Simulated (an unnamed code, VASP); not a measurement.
## Hf in VASP and in the unnamed code

```
CELL_PARAMETERS angstrom
3.11840 0.00000 0.00000
-1.55920 2.70061 0.00000
0.00000 0.00000 4.94755
ATOMIC_POSITIONS crystal
Hf 0.33333 0.66667 0.25000
Hf 0.66667 0.33333 0.75000
```

Alike in both runs: task single point; functional LDA; k mesh 12 × 12 × 7; no spin polarisation.

|  | VASP | unnamed code |
| --- | --- | --- |
| version | VASP 6.6.1 | unnamed code |
| potentials or method | VASP PAW LDA potentials, release 64 (Hf_pv), cutoff 520 eV | plane waves (420 eV) with PAW, scalar-relativistic |
| occupations | methfessel-paxton of order 1, width 0.3 eV | cold, width 0.3 eV |
| valence electrons in the cell | 20 | 52 |

|  | VASP | unnamed code | unnamed code less VASP |
| --- | --- | --- | --- |
| pressure (GPa) | 0.0 | -0.1 | -0.15 |
| traceless stress, the component that is largest in VASP (GPa) | -0.14 | -0.06 | +0.079 |

LDA's correlation is that of Perdew and Zunger in VASP and of Perdew and Wang (1992) in the unnamed code. VASP's potentials hold 20 valence electrons a cell and the unnamed code's 52, so a difference there can come from the potentials and not from the codes.

Neither program's run includes spin-orbit coupling.

How long it took:

|  | VASP | unnamed code |
| --- | --- | --- |
| wall time | not given | 1.7 s |
| run on | 1 core | 2 threads |
| processor | Intel Xeon 6975P-C (Granite Rapids) | Arm Neoverse V2 |
| launch command | `mpirun -np 1 vasp_std > vasp.out` | `dft run input.yaml --threads 2 --pin off --max-ram 5120MiB --backend cpu --events-out ev --progress --plain --runs-dir out` |

Each run was timed once on a shared host, so it is rough. A time includes anything else that the run computed. The unnamed code was a development build. These times show the scale of the cost.
